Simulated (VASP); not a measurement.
Set up this calculation in VASP 6.6.1, as the native input.

- Task: relaxation of the atoms
- Functional: PBEsol
- Potentials or basis: VASP PAW PBE potentials, release 64 (Mg, S)
- Cutoff: 520 eV
- k mesh: 6 × 6 × 6
- Occupations: gaussian, width 0.02 eV
- Spin: no spin polarisation
- Dipole correction: no
- Further INCAR settings: ALGO = Normal; EDIFF = 1e-07; IBRION = 2; EDIFFG = -0.002; NSW = 60

The structure of MgS lies in POSCAR:

```
MgS
1.0
    0.0000000000      2.8151051566      2.8680870604
    2.8151051566      0.0000000000      2.8680870604
    2.8151051566      2.8151051566      0.0000000000
Mg S
1 1
Direct
    0.0000000000      0.0000000000      0.0000000000
    0.2500000000      0.2500000000      0.2500000000
```

This cell differs from its parent crystal: strained cell.

These files were run (other wordings do the same):

INCAR

```
PREC = Accurate
ENCUT = 520
EDIFF = 1E-7
ISMEAR = 0
SIGMA = 0.02
LREAL = False
LASPH = True
NELM = 120
ALGO = Normal
ISIF = 2
LWAVE = False
LCHARG = False
GGA = PS
IBRION = 2
NSW = 60
EDIFFG = -0.002
GGA_COMPAT = False
NELMIN = 4
```

KPOINTS

```
Automatic mesh
0
Gamma
  6 6 6
```

Potentials or basis: VASP PAW PBE potentials, release 64 (Mg, S).

Command:

```bash
$ cat potpaw_PBE.64/Mg/POTCAR potpaw_PBE.64/S/POTCAR > POTCAR
$ mpirun -np 1 vasp_std > vasp.out
```

Results of the run:

- Pressure after relaxing: -0.5 GPa
- Band gap on the k mesh: 3.27 eV

Caveat: the cell differs from its parent crystal (strained cell); the PAW data sets were made with another functional, which shifts forces and pressure a little.

Run time: 28 s on 1 thread of Intel(R) Xeon(R) Processor (Emerald Rapids) (shared host), peak memory 0.17 GiB.
